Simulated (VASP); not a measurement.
## In2O3: single point with LDA

In2O3:

```
CELL_PARAMETERS angstrom
2.51242 1.45055 4.59909
-2.51242 1.45055 4.59909
0.00000 -2.90109 4.59909
ATOMIC_POSITIONS crystal
In 0.35768 0.35768 0.35768
In 0.14232 0.14232 0.14232
In 0.64232 0.64232 0.64232
In 0.85768 0.85768 0.85768
O 0.54553 0.95447 0.25000
O 0.25000 0.54553 0.95447
O 0.95447 0.25000 0.54553
O 0.45447 0.04553 0.75000
O 0.75000 0.45447 0.04553
O 0.04553 0.75000 0.45447
```

This cell differs from its parent crystal: strain -0.080 along x and y, -0.040 along z.

```json
{
  "Program": "VASP 6.6.1",
  "Task": "single point",
  "Functional": "LDA",
  "Potentials or basis": "VASP PAW LDA potentials, release 64 (In_d, O)",
  "Cutoff": "520 eV",
  "k mesh": "6 × 6 × 6",
  "Occupations": "gaussian, width 0.05 eV",
  "Spin": "no spin polarisation"
}
```

```yaml
Pressure: 66.2 GPa
Largest_force: 0.352 eV/Å
Band_gap_on_the_k_mesh: 2.54 eV
```

Forces in eV/Å, atoms in the order of the input:
```
In   0.000  0.000 -0.073
In   0.000  0.000  0.073
In   0.000  0.000  0.073
In   0.000  0.000 -0.073
O   -0.352  0.000  0.000
O    0.176 -0.305  0.000
O    0.176  0.305  0.000
O    0.352  0.000  0.000
O   -0.176  0.305  0.000
O   -0.176 -0.305  0.000
```

Stress tensor (GPa, compression positive):
```
72.70  0.00  0.00
 0.00 72.70  0.00
 0.00  0.00 53.06
```

Levels at points of the mesh, in eV from the valence-band top:
| k point | band 42 | band 43 | band 44 | band 45 | band 46 | band 47 |
| --- | --- | --- | --- | --- | --- | --- |
| (0.00, 0.00, 0.00) | -0.76 | 0.00 | 0.00 | 2.54 | 6.10 | 7.92 |
| (0.50, 0.00, 0.00) | -1.13 | -0.40 | -0.40 | 6.25 | 6.25 | 7.10 |
| (0.50, 0.50, 0.00) | -0.61 | -0.32 | -0.29 | 6.71 | 6.80 | 7.68 |
| (0.50, 0.50, 0.50) | -0.39 | -0.39 | -0.39 | 5.52 | 5.52 | 8.93 |

Run time: 97 s on 1 thread of Intel(R) Xeon(R) 6975P-C (Granite Rapids) (shared host), peak memory 0.27 GiB.

Caveat: the cell differs from its parent crystal (strain -0.080 along x and y, -0.040 along z); the stress differs along the axes, from 53 to 73 GPa; spin-orbit coupling is left out, which moves the levels of the heavy elements.
